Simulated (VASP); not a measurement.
# Li3ZrN2 in VASP: further runs

The runs below take Li3ZrN2 through single point, with PBE.

Program: VASP 6.6.1. These are calculated values, not measurements. Logs are shortened: lines on timing, memory, paths and dates and some standing lists are left out, and cuts for length are marked.

## Step 1: The cell of the first run

It takes space group P-6m2 (No. 187, hexagonal). The conventional cell has a = 3.883 Å, b = 3.883 Å, c = 9.549 Å, α = 90.00°, β = 90.00°, γ = 120.00°. Li (site symmetry 3m) has 1 N at 1.97 Å within 2.6 Å. Li (site symmetry -6m2) has 2 Li at 2.81 Å within 3.7 Å. Within 3.0 Å of Zr (site symmetry -6m2) lie 6 N at 2.24 Å and 6 Li at 2.98 Å. Within 3.0 Å of N (site symmetry -6m2) lie 3 Zr at 2.24 Å and 3 N at 2.24 Å and 6 Li at 2.98 Å. N (site symmetry -6m2) has 2 Li at 1.97 Å and 3 N at 2.24 Å and 3 Zr at 2.24 Å within 2.6 Å.

The cell was generated, and may not be a known phase.

## Step 2: Single point, PBE

File INCAR:

```
  ALGO = Normal
  EDIFF = 1E-6
  ENCUT = 750
  GGA = PE
  GGA_COMPAT = False
  ISIF = 2
  ISMEAR = 0
  LASPH = True
  LCHARG = False
  LREAL = False
  LWAVE = False
  NBANDS = 24
  NELM = 120
  PREC = Accurate
  SIGMA = 0.15
```

File KPOINTS:

```
k-points
0
Gamma
  4 4 2
```

File POSCAR:

```
Li3ZrN2
1.0
    3.8833325061      0.0000000032      0.0000000000
   -1.9416662558      3.3630646001      0.0000000000
    0.0000000000      0.0000000000      9.5488088714
Li Zr N
3 1 2
Direct
    0.3333333333      0.6666666667      0.2938952258
    0.3333333333      0.6666666667      0.7061047742
    0.3333333333      0.6666666667      0.0000000000
    0.6666666667      0.3333333333      0.5000000000
    0.0000000000      0.0000000000      0.5000000000
    0.3333333333      0.6666666667      0.5000000000
```

Potentials or basis: VASP PAW PBE potentials, release 64 (Li_sv, Zr_sv, N).

On the command line:

```
$ cat potpaw_PBE.64/Li_sv/POTCAR potpaw_PBE.64/Zr_sv/POTCAR potpaw_PBE.64/N/POTCAR > POTCAR
$ mpirun -np 1 vasp_std > vasp.out
```

OUTCAR:

```text
EDIFF = 1E-6
   ENCUT = 750
   GGA = PE
   ISIF = 2
   ISMEAR = 0
   LASPH = True
   LREAL = False
   NELM = 120
   PREC = Accurate

 ion  position               nearest neighbor table
   1  0.333  0.667  0.294-   6 1.97   4 2.98   4 2.98   4 2.98
   2  0.333  0.667  0.706-   6 1.97   4 2.98   4 2.98   4 2.98
   3  0.333  0.667  0.000-
   4  0.667  0.333  0.500-   5 2.24   6 2.24   6 2.24   5 2.24   5 2.24   6 2.24   1 2.98   2 2.98
                             1 2.98   2 2.98   1 2.98   2 2.98
   5  0.000  0.000  0.500-   4 2.24   4 2.24   4 2.24
   6  0.333  0.667  0.500-   1 1.97   2 1.97   4 2.24   4 2.24   4 2.24

  LATTYP: Found a hexagonal cell.
 ALAT       =     3.8833325061
 C/A-ratio  =     2.4589212632

  Lattice vectors:

 A1 = (   3.8833325061,   0.0000000032,   0.0000000000)
 A2 = (  -1.9416662558,   3.3630646001,   0.0000000000)
 A3 = (   0.0000000000,   0.0000000000,   9.5488088714)

Analysis of symmetry for initial positions (statically):
=====================================================================
 Subroutine PRICEL returns:
 Original cell was already a primitive cell.

 Routine SETGRP: Setting up the symmetry group for a
 hexagonal supercell.

 Subroutine GETGRP returns: Found 12 space group operations
 (whereof 12 operations were pure point group operations)
 out of a pool of 24 trial point group operations.

The static configuration has the point symmetry D_3h.

Analysis of symmetry for dynamics (positions and initial velocities):
=====================================================================
 Subroutine PRICEL returns:
 Original cell was already a primitive cell.

 Routine SETGRP: Setting up the symmetry group for a
 hexagonal supercell.

 Subroutine GETGRP returns: Found 12 space group operations
 (whereof 12 operations were pure point group operations)
 out of a pool of 24 trial point group operations.

The dynamic configuration has the point symmetry D_3h.

 Subroutine INISYM returns: Found 12 space group operations
 (whereof 12 operations are pure point group operations),
 and found     1 'primitive' translations

----------------------------------------------------------------------------------------

                                     Primitive cell

  volume of cell :     124.7065

  direct lattice vectors                    reciprocal lattice vectors
     3.883332506  0.000000003  0.000000000     0.257510784  0.148673921  0.000000000
    -1.941666256  3.363064600  0.000000000    -0.000000000  0.297347841  0.000000000
     0.000000000  0.000000000  9.548808871     0.000000000  0.000000000  0.104725104

  length of vectors
     3.883332506  3.883332506  9.548808871     0.297347841  0.297347841  0.104725104

  position of ions in fractional coordinates (direct lattice)
     0.333333333  0.666666667  0.293895226
     0.333333333  0.666666667  0.706104774
     0.333333333  0.666666667  0.000000000
     0.666666667  0.333333333  0.500000000
     0.000000000  0.000000000  0.500000000
     0.333333333  0.666666667  0.500000000

  ion indices of the primitive-cell ions
   primitive index   ion index
                 1           1
                 2           2
                 3           3
                 4           4
                 5           5
                 6           6

----------------------------------------------------------------------------------------

 KPOINTS: k-points

Automatic generation of k-mesh.
 Grid dimensions read from file:
 generate k-points for:    4    4    2

 Generating k-lattice:

  Cartesian coordinates                     Fractional coordinates (reciprocal lattice)
     0.064377696  0.037168480  0.000000000     0.250000000  0.000000000  0.000000000
    -0.000000000  0.074336960  0.000000000     0.000000000  0.250000000  0.000000000
     0.000000000  0.000000000  0.052362552     0.000000000  0.000000000  0.500000000

  Length of vectors
     0.074336960  0.074336960  0.052362552

  Shift w.r.t. Gamma in fractional coordinates (k-lattice)
     0.000000000  0.000000000  0.000000000

 Subroutine IBZKPT returns following result:
 ===========================================

 Found      8 irreducible k-points:

 Following reciprocal coordinates:
            Coordinates               Weight
  0.000000  0.000000  0.000000      1.000000
  0.250000  0.000000  0.000000      6.000000
  0.500000  0.000000  0.000000      3.000000
  0.250000  0.250000  0.000000      6.000000
  0.000000  0.000000  0.500000      1.000000
  0.250000  0.000000  0.500000      6.000000
  0.500000  0.000000  0.500000      3.000000
  0.250000  0.250000  0.500000      6.000000
   k-points           NKPTS =      8   k-points in BZ     NKDIM =      8   number of bands    NBANDS=     24
   number of dos      NEDOS =    301   number of ions     NIONS =      6
   total plane-waves  NPLWV = 116640
   dimension x,y,z NGX =    36 NGY =   36 NGZ =   90
   dimension x,y,z NGXF=    72 NGYF=   72 NGZF=  180
   ions per type =               3   1   2
   NGX,Y,Z   is equivalent  to a cutoff of  15.41, 15.41, 15.67 a.u.
   NGXF,Y,Z  is equivalent  to a cutoff of  30.82, 30.82, 31.34 a.u.
 SYSTEM =  unknown system
   PREC   = accura    normal or accurate (medium, high low for compatibility)
   ISTART =      0    job   : 0-new  1-cont  2-samecut
   ICHARG =      2    charge: 1-file 2-atom 10-const
   ISPIN  =      1    spin polarized calculation?
   LNONCOLLINEAR =      F non collinear calculations
   LSORBIT =      F    spin-orbit coupling
   LASPH  =      T    aspherical Exc in radial PAW
   ENCUT  =  750.0 eV  55.12 Ry    7.42 a.u.   8.67  8.67 21.32*2*pi/ulx,y,z
   NELM   =    120;   NELMIN=  2; NELMDL= -5     # of ELM steps
   EDIFF  = 0.1E-05   stopping-criterion for ELM
   LREAL  =      F    real-space projection
   EDIFFG = 0.1E-04   stopping-criterion for IOM
   NSW    =      0    number of steps for IOM
   IBRION =     -1    ionic relax: 0-MD 1-quasi-New 2-CG
   NFREE  =      0    steps in history (QN), initial steepest desc. (CG)
   ISIF   =      2    stress and relaxation
   ISYM   =      2    0-nonsym 1-usesym 2-fastsym
   POTIM  = 0.5000    time-step for ionic-motion
   TEBEG  =    0.0;   TEEND  =   0.0 temperature during run
   PSTRESS=    0.0 pullay stress
   NELECT =      31.0000    total number of electrons
   NUPDOWN=      -1.0000    fix difference up-down
   EMIN   =  10.00;   EMAX   =-10.00  energy-range for DOS
   EFERMI =   0.00;   METHOD = LEGACY
   ISMEAR =     0;   SIGMA  =   0.15  broadening in eV -4-tet -1-fermi 0-gaus
   EFERMI_NEDOS =   21; number of points for ismear=-14 and -15
   IALGO  =     38    algorithm
   IMIX   =      4    mixing-type and parameters
     AMIX     =   0.40;   BMIX     =  1.00
     AMIX_MAG =   1.60;   BMIX_MAG =  1.00
  volume/ion in A,a.u.               =      20.78       140.26
  Fermi-wavevector in a.u.,A,eV,Ry     =   1.029356  1.945201 14.416385  1.059574
  Thomas-Fermi vector in A             =   2.163400
   LORBIT       =      0    0 simple, 1 ext, 2 COOP (PROOUT), +10 PAW based schemes
   GGA     = PE    functional components
   LHFCALC =     F    Hartree Fock is set to
   AEXX    =    0.0000 exact exchange contribution
   IVDW    =     0    specifies the selected vdW correction
   LEPSILON=     F    determine dielectric tensor
   LRPA    =     F    only Hartree local field effects (RPA)
 non-spin polarized calculation
 Gauss-broadening in eV      SIGMA  =   0.15
  energy-cutoff  :      750.00
  volume of cell :      124.71
 maximum number of plane-waves:      5852
 NGX is ok and might be reduce to    36

 number of electron      31.0000018 magnetization

 Free energy of the ion-electron system (eV)
  ---------------------------------------------------
  ext. energy  EPLUGINS =         0.00000000
  ---------------------------------------------------
  free energy    TOTEN  =       -29.23581437 eV

  energy without entropy =      -29.17523776  energy(sigma->0) =      -29.20552606

 E-fermi :   1.9935     XC(G=0):  -7.6327

 val. band max:        1.9158573899   @ k =   0.0000   0.0000   0.0000
 cond. band min:       2.0307743778   @ k =   0.2500   0.0000   0.0000
 fundamental gap:      0.1149169879
 Fermi energy:         1.9934741765

 k-point     1 :       0.0000    0.0000    0.0000
  band No.  band energies     occupation
      1     -46.8534      2.00000
      2     -46.0320      2.00000
      3     -44.5521      2.00000
      4     -44.5518      2.00000
      5     -25.0866      2.00000
      6     -24.8219      2.00000
[... 16 lines left out ...]
     23       9.2281      0.00000
     24       9.2281      0.00000

 k-point     2 :       0.2500    0.0000    0.0000
  band No.  band energies     occupation
      1     -46.8465      2.00000
      2     -46.0318      2.00000
      3     -44.5518      2.00000
      4     -44.5518      2.00000
      5     -25.0765      2.00000
      6     -24.9842      2.00000
[... 16 lines left out ...]
     23       7.2465      0.00000
     24       7.9939      0.00000

 k-point     3 :       0.5000    0.0000    0.0000
  band No.  band energies     occupation
      1     -46.8396      2.00000
      2     -46.0316      2.00000
      3     -44.5518      2.00000
      4     -44.5515      2.00000
      5     -25.1376      2.00000
      6     -25.0663      2.00000
[... 16 lines left out ...]
     23       6.6463      0.00000
     24       6.7726      0.00000

 k-point     4 :       0.2500    0.2500    0.0000
  band No.  band energies     occupation
      1     -46.8396      2.00000
      2     -46.0316      2.00000
      3     -44.5517      2.00000
      4     -44.5515      2.00000
      5     -25.0762      2.00000
      6     -25.0663      2.00000
[... 16 lines left out ...]
     23       6.0638      0.00000
     24       6.7626      0.00000

 k-point     5 :       0.0000    0.0000    0.5000
  band No.  band energies     occupation
      1     -46.8534      2.00000
      2     -46.0321      2.00000
      3     -44.5521      2.00000
      4     -44.5518      2.00000
      5     -25.0866      2.00000
      6     -24.8219      2.00000
[... 16 lines left out ...]
     23       9.1043      0.00000
     24       9.1043      0.00000

 k-point     6 :       0.2500    0.0000    0.5000
  band No.  band energies     occupation
      1     -46.8465      2.00000
      2     -46.0318      2.00000
      3     -44.5518      2.00000
      4     -44.5518      2.00000
      5     -25.0765      2.00000
      6     -24.9842      2.00000
[... 16 lines left out ...]
     23       7.4418      0.00000
     24       8.1770      0.00000

 k-point     7 :       0.5000    0.0000    0.5000
  band No.  band energies     occupation
      1     -46.8395      2.00000
      2     -46.0316      2.00000
      3     -44.5517      2.00000
      4     -44.5515      2.00000
      5     -25.1376      2.00000
      6     -25.0663      2.00000
[... 16 lines left out ...]
     23       6.2790      0.00000
     24       6.7728      0.00000

 k-point     8 :       0.2500    0.2500    0.5000
  band No.  band energies     occupation
      1     -46.8395      2.00000
      2     -46.0316      2.00000
      3     -44.5518      2.00000
      4     -44.5515      2.00000
      5     -25.0762      2.00000
      6     -25.0663      2.00000
[... 16 lines left out ...]
     23       5.7490      0.00000
     24       5.8759      0.00000

------------------------ aborting loop because EDIFF is reached ----------------------------------------

  FORCE on cell =-STRESS in cart. coord.  units (eV):
  Direction    XX          YY          ZZ          XY          YZ          ZX
  --------------------------------------------------------------------------------------
  -------------------------------------------------------------------------------------
  Total       -0.0795895     -0.0795895      0.4532543     -0.0000000      0.0000000      0.0000000
  in kB       -1.0225331     -1.0225331      5.8232239     -0.0000000      0.0000000      0.0000000
  external PRESSURE =       1.2593859 kB  Pullay stress =       0.0000000 kB

 VOLUME and BASIS-vectors are now :
 -----------------------------------------------------------------------------
  energy-cutoff  :      750.00
  volume of cell :      124.71
      direct lattice vectors                 reciprocal lattice vectors
     3.883332506  0.000000003  0.000000000     0.257510784  0.148673921  0.000000000
    -1.941666256  3.363064600  0.000000000    -0.000000000  0.297347841  0.000000000
     0.000000000  0.000000000  9.548808871     0.000000000  0.000000000  0.104725104

 POSITION                                       TOTAL-FORCE (eV/Angst)
 -----------------------------------------------------------------------------------
     -0.00000      2.24204      2.80635         0.000000      0.000000     -0.015449
     -0.00000      2.24204      6.74246         0.000000      0.000000      0.015449
     -0.00000      2.24204      0.00000         0.000000      0.000000      0.000000
      1.94167      1.12102      4.77440        -0.000000      0.000000      0.000000
      0.00000      0.00000      4.77440         0.000000      0.000000      0.000000
     -0.00000      2.24204      4.77440         0.000000     -0.000000      0.000000
 -----------------------------------------------------------------------------------
    total drift:                                0.000000     -0.000000     -0.000000

  FREE ENERGIE OF THE ION-ELECTRON SYSTEM (eV)
  ---------------------------------------------------
  free  energy   TOTEN  =       -29.2358143682 eV

  energy  without entropy=      -29.1752377566  energy(sigma->0) =      -29.20552606
```

Run time: 69 s. Hardware: 1 thread of Intel Xeon (Emerald Rapids), shared host; peak memory 0.34 GiB.

What came out:

```
Free energy            : -29.2358 eV
Pressure               : 0.1 GPa
Largest force          : 0.015 eV/Å
Band gap on the k mesh : zero (an odd number of electrons rules out a gap without spin polarisation)
```

Forces in eV/Å, atoms in the order of the input:
```
Li   0.000  0.000 -0.015
Li   0.000  0.000  0.015
Li   0.000  0.000  0.000
Zr   0.000  0.000  0.000
N    0.000  0.000  0.000
N    0.000  0.000  0.000
```

Caveat: the k points lie up to 0.47 Å⁻¹ apart, too coarse for converged energies and pressures of a metal.

## Step 3: Single point, PBE

This run uses another cell than the first one, of 11.69 Å³/atom.

File INCAR:

```
PREC = Accurate
ENCUT = 750
EDIFF = 1E-6
ISMEAR = 0
SIGMA = 0.1
LREAL = False
LASPH = True
NELM = 120
ALGO = Normal
ISIF = 2
LWAVE = False
LCHARG = False
GGA = PE
NBANDS = 24
GGA_COMPAT = False
```

File KPOINTS:

```
regular mesh
0
Gamma
  6 6 2
```

File POSCAR:

```
Li3ZrN2
1.0
    3.2326125959      0.0000000000      0.0000000000
   -1.6163062980      2.7995246286      0.0000000000
    0.0000000000      0.0000000000      7.7537742453
Li Zr N
3 1 2
Direct
    0.6666666667      0.3333333333      0.3141463277
    0.6666666667      0.3333333333      0.8529322970
    0.0000000000      0.0000000000      0.0754995605
    0.0000000000      0.0000000000      0.5844169311
    0.3333333333      0.6666666667      0.7587782811
    0.3333333333      0.6666666667      0.4142256225
```

Potentials or basis: VASP PAW PBE potentials, release 64 (Li_sv, Zr_sv, N).

On the command line:

```
$ cat potpaw_PBE.64/Li_sv/POTCAR potpaw_PBE.64/Zr_sv/POTCAR potpaw_PBE.64/N/POTCAR > POTCAR
$ mpirun -np 1 vasp_std > vasp.out
```

Run time: 1.9 min. Hardware: 1 thread of Intel Xeon 8481C, shared host; peak memory 0.25 GiB.

The run converged. Its results:

- Free energy: -34.9361 eV
- Pressure: -0.4 GPa
- Largest force: 0.315 eV/Å
- Band gap on the k mesh: zero (an odd number of electrons rules out a gap without spin polarisation)

Forces on the atoms (eV/Å):
```
Li   0.000  0.000  0.091
Li   0.000  0.000 -0.147
Li   0.000  0.000 -0.001
Zr   0.000  0.000  0.045
N    0.000  0.000 -0.302
N    0.000  0.000  0.315
```

Stress tensor (GPa, compression positive):
```
-0.89  0.00  0.00
 0.00 -0.89  0.00
 0.00  0.00  0.72
```

Levels at points of the mesh, in eV from the Fermi level:
```csv
k point,band 12,band 13,band 14,band 15,band 16,band 17,band 18,band 19
"(0.00, 0.00, 0.00)",-3.12,-2.24,-2.09,-2.09,-1.79,2.40,3.39,3.51
"(0.50, 0.00, 0.00)",-4.19,-3.53,-2.20,-1.64,-0.53,1.08,2.75,2.86
"(0.00, 0.00, 0.50)",-3.12,-3.12,-2.09,-2.09,0.32,1.37,3.02,3.51
"(0.50, 0.00, 0.50)",-4.09,-3.54,-2.19,-2.11,0.16,0.66,2.18,4.19
```

Caveat: the k points lie up to 0.41 Å⁻¹ apart, too coarse for converged energies and pressures of a metal.

The gap in the log of VASP goes by the Fermi energy; the results here count the filled bands.